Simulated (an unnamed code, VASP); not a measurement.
Two plane-wave programs on MnS

INCAR

```
PREC = Accurate ; ENCUT = 600
EDIFF = 1E-6 ; ISMEAR = -1
SIGMA = 0.05 ; LREAL = False
LASPH = True ; NELM = 150
ALGO = Normal ; ISIF = 3
LWAVE = False ; LCHARG = False
ISPIN = 2 ; MAGMOM = 4 0
LORBIT = 11 ; LMAXMIX = 4
LDAU = True ; LDAUTYPE = 2
LDAUL = 2 -1 ; LDAUU = 4 0
LDAUJ = 0 0 ; LDAUPRINT = 1
GGA = PS ; IBRION = 2
NSW = 60 ; EDIFFG = -0.01
```

Contents of KPOINTS:

```
Automatic mesh
0
Gamma
  9 9 9
```

POSCAR

```
MnS
1.0
    0.0000000000      2.4734634191      2.4734634191
    2.4734634191      0.0000000000      2.4734634191
    2.4734634191      2.4734634191      0.0000000000
Mn S
1 1
Direct
    0.0000000000      0.0000000000      0.0000000000
    0.7500000000      0.7500000000      0.7500000000
```

input.yaml

```yaml
crystal:
  lattice:
    - [0.0, 2.4734634191, 2.4734634191]
    - [2.4734634191, 0.0, 2.4734634191]
    - [2.4734634191, 2.4734634191, 0.0]
  atoms:
    - { symbol: Mn, position: [0.0, 0.0, 0.0], spin: 4.0 }
    - { symbol: S, position: [0.75, 0.75, 0.75] }
hamiltonian:
  xc: pbesol
  pseudopotentials: { kind: paw }
  hubbard: { sites: [{ species: Mn, l: d, u_eff: 4.0 }] }
magnetization:
  spin_polarized: true
kpoints:
  mp_grid: { grid: [9, 9, 9] }
scf:
  occupations: { method: fermi_dirac, width: 0.05 }
output:
  forces: true
  stress: true
  eigenvalues: true
relax:
  f_tol: 0.01
  max_steps: 40
  cell: { stress_tol: 0.05 }
```

Alike in both runs: task relaxation of cell and atoms; functional PBEsol; k mesh 9 × 9 × 9; occupations fermi-dirac, width 0.05 eV; collinear spin; Hubbard terms Mn d U = 4.0 eV.

|  | VASP | unnamed code |
| --- | --- | --- |
| version | VASP 6.6.1 | unnamed code |
| potentials or method | VASP PAW PBE potentials, release 64 (Mn_pv, S) | unnamed-code PAW |
| plane-wave cutoff (eV) | 600 | 420 |
| valence electrons in the cell | 19 | 21 |

VASP gave:

* gap on the k mesh at the Fermi level, each at its own relaxed structure (eV): 1.16
* net moment per atom (μB): 2.50
* size of the moment on the site where the two differ most (μB): 4.58
* relaxed volume (Å³/atom): 22.74
* relaxed length of the cell vector where the two differ most (Å): 4.006

Which values does the unnamed code return?

gap on the k mesh at the Fermi level, each at its own relaxed structure (eV): 1.09; net moment per atom (μB): 2.50; size of the moment on the site where the two differ most (μB): 4.38; relaxed volume (Å³/atom): 22.74; relaxed length of the cell vector where the two differ most (Å): 4.007.

VASP's potentials were made for PBE, not for PBEsol. Site moments also hang on the region over which each program counts them. The programs project onto different local orbitals, so the same U acts differently, and such runs can settle in different states. VASP's potentials hold 19 valence electrons a cell and the unnamed code's 21, so a difference there can come from the potentials and not from the codes.

Noted on VASP's run: the volume moved by over 15 %. Noted on the unnamed code's run: the magnetic or orbital state may not be the lowest; the volume moved by over 15 %; odd divisions of the mesh miss points on the zone boundary, where band edges often lie, so the gap on the mesh can be too wide; the plane-wave basis is chosen anew once the cell has moved, so the energies of steps on either side of that aren't comparable.

Time and hardware:

|  | VASP | unnamed code |
| --- | --- | --- |
| wall time | not given | 33 s |
| run on | 1 core | 2 threads |
| processor | virtual AMD Turin | Arm Neoverse V1 |
| launch command | `mpirun -np 1 vasp_std > vasp.out` | `dft run input.yaml --threads 2 --pin off --max-ram 5632MiB --backend cpu --events-out ev --progress --plain --runs-dir out` |

Each run was timed once on a host shared with other jobs, which can slow it. The unnamed code's time covers its whole relaxation, of 11 steps. The unnamed code was a development build.
